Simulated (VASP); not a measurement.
Input of a VASP 6.6.1 run:

File INCAR:

```
SYSTEM = MgO
PREC = Accurate ; ENCUT = 520
EDIFF = 1E-6 ; ISMEAR = 0
SIGMA = 0.05 ; LREAL = .False.
LASPH = .True. ; NELM = 60
ALGO = Normal ; ISIF = 2
LWAVE = .False. ; LCHARG = .False.
NBANDS = 36
```

The input KPOINTS:

```
regular mesh
0
Gamma
  9 9 2
  0 0 0
```

Contents of POSCAR:

```
MgO
1.0
    2.0806186598     -2.0806186598      0.0000000000
    2.0806186598      0.0000000000     -2.0806186598
    9.4485773754      9.1885000429      8.9284227104
Mg O
6 6
Direct
    1.0000000000     -0.0424569839      0.3396558715
    0.3333333333      0.3097461200      0.1886977064
    0.6666666667      0.6053399121      0.4906140366
    1.0000000000      0.9009337042      0.7925303668
    0.3333333333      0.2531368081      0.6415722017
    0.6666666667      0.6619492240      0.0377395413
    0.6666666667      0.6336445681      0.2641767889
    0.0000000000     -0.0141523280      0.1132186238
    0.3333333333      0.2814414641      0.4151349540
    0.6666666667      0.5770352561      0.7170512842
    1.0000000000      0.9292383601      0.5660931191
    0.3333333333      0.2248321522      0.8680094493
```

Potentials or basis: VASP PAW LDA potentials, release 64 (Mg, O).

The run is started by

```sh
$ cat potpaw_LDA.64/Mg/POTCAR potpaw_LDA.64/O/POTCAR > POTCAR
$ mpirun -np 1 vasp_std > vasp.out
```

Task: What does it give for the band gap on the k mesh?

Result: Zero (bands 24 and 25 overlap by 0.25 eV).

Task: What does it give for the pressure?

Result: -3.0 GPa.

Task: Predict the largest force.

Result: 1.983 eV/Å.

Stress tensor (GPa, compression positive):
```
-2.89 -4.00 -3.94
-4.00 -2.93 -3.75
-3.94 -3.75 -3.15
```

Caveat: the cell differs from its parent crystal (the part above a cut slid along it); semilocal functionals underestimate gaps, and a narrow one can read as zero; forces of over 1 eV/Å act on the atoms, so gaps and moduli don't describe the material at rest.

The LDA single point behind this (12 atoms in its input) took 5.1 min on one MPI rank of Intel Xeon Platinum 8124M (Skylake/Cascade Lake). The host was shared, so the time is rough.
